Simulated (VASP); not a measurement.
Write the native input for VASP 6.6.1 that does the following.

| Item | Value |
| --- | --- |
| Task | single point |
| Functional | LDA |
| Potentials or basis | VASP PAW LDA potentials, release 64 (Si, C) |
| Cutoff | 600 eV |
| k mesh | 9 × 9 × 4 |
| Occupations | gaussian, width 0.1 eV |
| Spin | no spin polarisation |
| Dipole correction | no |
| Further INCAR settings | ALGO = Normal; EDIFF = 1e-06; NBANDS = 16 |

The structure of SiC lies in POSCAR:

```
SiC
1.0
    3.0564833550      0.0000000000      0.0000000000
   -1.5282416775      2.6469922317      0.0000000000
    0.0000000000      0.0000000000      5.0147147883
Si C
2 2
Direct
    0.3333333333      0.6666666667      0.0045635239
    0.6666666667      0.3333333333      0.5045635239
    0.3333333333      0.6666666667      0.3804364761
    0.6666666667      0.3333333333      0.8804364761
```

One way to write it, as run:

INCAR

```
SYSTEM = SiC
PREC = Accurate ; ENCUT = 600
EDIFF = 1E-6 ; ISMEAR = 0
SIGMA = 0.1 ; LREAL = .FALSE.
LASPH = .TRUE. ; NELM = 120
ALGO = Normal ; ISIF = 2
LWAVE = .FALSE. ; LCHARG = .TRUE.
LELF = .TRUE. ; LVHAR = .TRUE.
NBANDS = 16 ; GGA_COMPAT = .FALSE.
```

KPOINTS

```
Automatic mesh
0
G
  9 9 4
  0 0 0
```

Potentials or basis: VASP PAW LDA potentials, release 64 (Si, C).

Run with:

```console
$ cat potpaw_LDA.64/Si/POTCAR potpaw_LDA.64/C/POTCAR > POTCAR
$ mpirun -np 1 vasp_std > vasp.out
```

It gave:

| Property | Result |
| --- | --- |
| Pressure | 0.3 GPa |
| Band gap on the k mesh | 2.12 eV (least direct gap 3.95 eV) |

Wall time 12 s on 1 thread of Intel Xeon 8481C, on a shared host, peak memory 0.15 GiB.
